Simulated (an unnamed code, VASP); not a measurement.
Cu3Ni2: VASP beside the unnamed code

File POSCAR:

```
Cu3Ni2
1.0
    2.5205932824     -0.0000000289      0.0000000000
   -1.2602966162      2.1828978296      0.0000000000
    0.0000000000      0.0000000000     20.8495855000
Cu Ni
6 4
Direct
    0.3333333333      0.6666666667      0.8467910000
    0.3333333333      0.6666666667      0.0511480000
    0.3333333333      0.6666666667      0.4489950000
    0.6666666667      0.3333333333      0.9488520000
    0.6666666667      0.3333333333      0.1532090000
    0.6666666667      0.3333333333      0.5510050000
    0.3333333333      0.6666666667      0.6505200000
    0.3333333333      0.6666666667      0.2526390000
    0.6666666667      0.3333333333      0.7473610000
    0.6666666667      0.3333333333      0.3494800000
```

File INCAR.step1:

```
SYSTEM = Cu3Ni2
PREC = Accurate
ENCUT = 520
ISMEAR = 0
SIGMA = 0.1
LREAL = .False.
LASPH = .True.
NELM = 60
NBANDS = 64
GGA = PE
ALGO = Normal
EDIFF = 1E-4
LWAVE = .True.
LCHARG = .False.
```

The input INCAR.step2:

```
SYSTEM = Cu3Ni2
PREC = Accurate
ENCUT = 520
EDIFF = 1E-7
ISMEAR = 0
SIGMA = 0.1
LREAL = .False.
LASPH = .True.
NELM = 60
ALGO = Normal
ISIF = 2
LWAVE = .False.
LCHARG = .False.
METAGGA = R2SCAN
LMIXTAU = .True.
NBANDS = 64
ISTART = 1
```

The input KPOINTS:

```
regular mesh
0
Gamma
  18 18 2
  0 0 0
```

Input for the unnamed code:

```yaml
crystal:
  lattice:
    - [2.5205932824, -2.89e-08, 0.0]
    - [-1.2602966162, 2.1828978296, 0.0]
    - [0.0, 0.0, 20.8495855]
  atoms:
    - { symbol: Cu, position: [0.3333333333, 0.6666666667, 0.846791] }
    - { symbol: Cu, position: [0.3333333333, 0.6666666667, 0.051148] }
    - { symbol: Cu, position: [0.3333333333, 0.6666666667, 0.448995] }
    - { symbol: Cu, position: [0.6666666667, 0.3333333333, 0.948852] }
    - { symbol: Cu, position: [0.6666666667, 0.3333333333, 0.153209] }
    - { symbol: Cu, position: [0.6666666667, 0.3333333333, 0.551005] }
    - { symbol: Ni, position: [0.3333333333, 0.6666666667, 0.65052] }
    - { symbol: Ni, position: [0.3333333333, 0.6666666667, 0.252639] }
    - { symbol: Ni, position: [0.6666666667, 0.3333333333, 0.747361] }
    - { symbol: Ni, position: [0.6666666667, 0.3333333333, 0.34948] }
basis:
  ecutwfc: 500
kpoints:
  mp_grid: { grid: [18, 18, 2] }
  band_path:
    path:
      - [[0.0, 0.0, 0.0], [0.5, 0.0, 0.0], [0.33333333, 0.33333333, 0.0], [0.0, 0.0, 0.0], [0.0, 0.0, 0.5], [0.5, 0.0, 0.5], [0.33333333, 0.33333333, 0.5], [0.0, 0.0, 0.5]]
      - [[0.5, 0.0, 0.5], [0.5, 0.0, 0.0]]
      - [[0.33333333, 0.33333333, 0.5], [0.33333333, 0.33333333, 0.0]]
    npoints: 14
hamiltonian:
  xc: r2scan
scf:
  occupations: { method: gaussian, width: 0.1 }
  n_extra_bands: 25
output:
  forces: true
  stress: true
  eigenvalues: true
  populations: true
  dos: { projected: true, de: 0.02, nscf_kmesh: { grid: [22, 22, 3] } }
  bader: true
```

Alike in both runs: task single point; functional r2SCAN; k mesh 18 × 18 × 2; occupations gaussian, width 0.1 eV; no spin polarisation.

|  | VASP | unnamed code |
| --- | --- | --- |
| version | VASP 6.6.1 | unnamed code |
| potentials or method | VASP PAW PBE potentials, release 64 (Cu, Ni) | scalar-relativistic, plane waves, PAW |
| plane-wave cutoff (eV) | 520 | 500 |
| valence electrons in the cell | 106 | 186 |

|  | VASP | unnamed code | unnamed code less VASP |
| --- | --- | --- | --- |
| gap on the k mesh at the Fermi level (eV) | none | none | - |
| pressure (GPa) | -6.6 | -7.3 | -0.66 |
| traceless stress, the component that is largest in VASP (GPa) | -0.01 | 0.12 | +0.131 |
| rms of the force components (eV/Å) | 0.013 | 0.011 | -0.0022 |

VASP's potentials were made for PBE, not for r2SCAN. Atom by atom the forces differ by 0.003 eV/Å (rms over components). A gap of «none» marks a metal or a gap that the smearing closes. With one functional, cell and mesh, what is left measures potentials, basis and numerics. VASP's potentials hold 106 valence electrons a cell and the unnamed code's 186, so a difference there can come from the potentials and not from the codes.

How long it took:

- unnamed code: 131 s of wall time on 4 threads of an Intel Xeon Platinum 8259CL (Skylake/Cascade Lake), started by `dft run input.yaml --threads 4 --pin off --max-ram 8192MiB --backend cpu --events-out ev --progress --plain --runs-dir out`.

Each time is that of a single run on a shared host, so it is rough. A time includes anything else that the run computed. The unnamed code was a development build.
